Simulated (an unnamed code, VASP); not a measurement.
## One calculation of ZnO, two programs

```
Zn O
1.0
     2.95275    0.00000    0.00000
    -1.47637    2.55715    0.00000
     0.00000    0.00000    5.08412
Zn O
2 2
Direct
  0.00000 0.00000 0.00000
  0.00000 0.00000 0.50000
  0.33333 0.66667 0.25000
  0.66667 0.33333 0.75000
```

Change from the starting cell: hydrostatic strain -0.8%.

Alike in both runs: task single point; functional PBE; k mesh 12 × 12 × 6; occupations fermi-dirac, width 0.02 eV; no spin polarisation.

|  | VASP | unnamed code |
| --- | --- | --- |
| version | VASP 6.6.1 | unnamed code |
| potentials or method | VASP PAW PBE potentials, release 64 (Zn, O_h) | plane waves, PAW |
| plane-wave cutoff (eV) | 1340 | 420 |
| valence electrons in the cell | 36 | 36 |

|  | VASP | unnamed code | unnamed code less VASP |
| --- | --- | --- | --- |
| gap on the k mesh at the Fermi level (eV) | 0.85 | 0.88 | +0.026 |
| pressure (GPa) | 14.1 | 13.1 | -1.06 |
| traceless stress, the component that is largest in VASP (GPa) | 0.86 | 0.76 | -0.097 |
